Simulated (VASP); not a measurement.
A run of VASP 6.6.1 is set up as follows.

The input POSCAR:

```
SnSe2
1.0
    3.8251493285      0.0000000000      0.0000000000
   -1.9125746643      3.3126764918      0.0000000000
    0.0000000000      0.0000000000      6.2270790148
Sn Se
1 2
Direct
    0.0000000000      0.0000000000      0.0000000000
    0.3333333333      0.6666666667      0.2530782257
    0.6666666667      0.3333333333      0.7469217743
```

The input INCAR.step1:

```
ALGO = Normal
EDIFF = 1E-5
ENCUT = 520
GGA = PE
ISIF = 2
ISMEAR = 0
LASPH = True
LCHARG = False
LREAL = False
LWAVE = True
NBANDS = 20
NELM = 60
PREC = Accurate
SIGMA = 0.01
```

INCAR.step2

```
AEXX = 0.35
ALGO = Normal
EDIFF = 1E-7
ENCUT = 520
GGA = PE
ISIF = 2
ISMEAR = 0
ISTART = 1
LASPH = True
LCHARG = False
LHFCALC = True
LREAL = False
LWAVE = False
NBANDS = 20
NELM = 60
PREC = Accurate
PRECFOCK = Normal
SIGMA = 0.01
```

The input KPOINTS:

```
k-points
0
Gamma
  6 6 2
```

Potentials or basis: VASP PAW PBE potentials, release 64 (Sn_d, Se).

Run with:

```sh
$ cat potpaw_PBE.64/Sn_d/POTCAR potpaw_PBE.64/Se/POTCAR > POTCAR
$ cp INCAR.step1 INCAR
$ mpirun -np 1 vasp_std > vasp.out
$ cp INCAR.step2 INCAR
$ mpirun -np 1 vasp_std > vasp.out
```

(1) Estimate the band gap on the k mesh.

(2) Predict the pressure.

(3) What does it give for the largest force?

Answers

(1) 2.66 eV (least direct gap 3.23 eV).

(2) -1.5 GPa.

(3) 0.431 eV/Å.

Caveat: the k points lie up to 0.50 Å⁻¹ apart; the PAW data sets were made with another functional, which shifts forces and pressure a little; spin-orbit coupling is left out, which moves the levels of the heavy elements.

Cost: the VASP run behind this (3 atoms in its input) needed 42 min of wall time on one MPI rank of Intel Xeon Platinum 8259CL (Skylake/Cascade Lake). The host was shared with other jobs.
